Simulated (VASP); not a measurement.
Here is a VASP 6.6.1 calculation.

File INCAR:

```
PREC     = Accurate       # precision mode
ENCUT    = 600            # plane-wave cutoff, eV
EDIFF    = 1E-6           # SCF threshold, eV
ISMEAR   = 0              # smearing method
SIGMA    = 0.15           # smearing width, eV
LREAL    = False          # projectors in reciprocal space
LASPH    = True           # aspherical terms in the spheres
NELM     = 120            # most SCF steps
ALGO     = Normal         # electronic algorithm
ISIF     = 2              # what is computed and relaxed
LWAVE    = False          # write WAVECAR
LCHARG   = False          # write CHGCAR
GGA      = PE             # functional
NBANDS   = 46             # bands
GGA_COMPAT= False
```

Contents of KPOINTS:

```
regular mesh
0
Gamma
  4 4 1
```

File POSCAR:

```
Ga2PN
1.0
    3.1098945869      0.0000000000      0.0000000000
   -1.5549472934      2.6932477153      0.0000000000
    0.0000000000      0.0000000000     12.9414220615
Ga P N
4 2 2
Direct
    0.3333333333      0.6666666667      0.5955699192
    0.6666666667      0.3333333333      0.4044300808
    0.6666666667      0.3333333333      0.0955699192
    0.3333333333      0.6666666667      0.9044300808
    0.3333333333      0.6666666667      0.2500000000
    0.6666666667      0.3333333333      0.7500000000
    0.0000000000      0.0000000000      0.5000000000
    0.0000000000      0.0000000000      0.0000000000
```

Potentials or basis: VASP PAW PBE potentials, release 64 (Ga_d, P, N).

Launch:

```console
$ cat potpaw_PBE.64/Ga_d/POTCAR potpaw_PBE.64/P/POTCAR potpaw_PBE.64/N/POTCAR > POTCAR
$ mpirun -np 1 vasp_std > vasp.out
```

Task: Estimate the largest force.

Result: 0.066 eV/Å.

Task: Predict the pressure.

Result: 0.6 GPa.

Forces in eV/Å, atoms in the order of the input:
```
Ga   0.000  0.000  0.066
Ga   0.000  0.000 -0.066
Ga   0.000  0.000  0.066
Ga   0.000  0.000 -0.066
P    0.000  0.000  0.000
P    0.000  0.000  0.000
N    0.000  0.000  0.000
N    0.000  0.000  0.000
```

Caveat: the k points lie up to 0.58 Å⁻¹ apart, too coarse for converged energies and pressures of a metal.

Time and hardware: the PBE single point behind this (8 atoms in its input) took 98 s (wall time) on one MPI rank of Intel Xeon 8481C. The host was shared with other jobs.
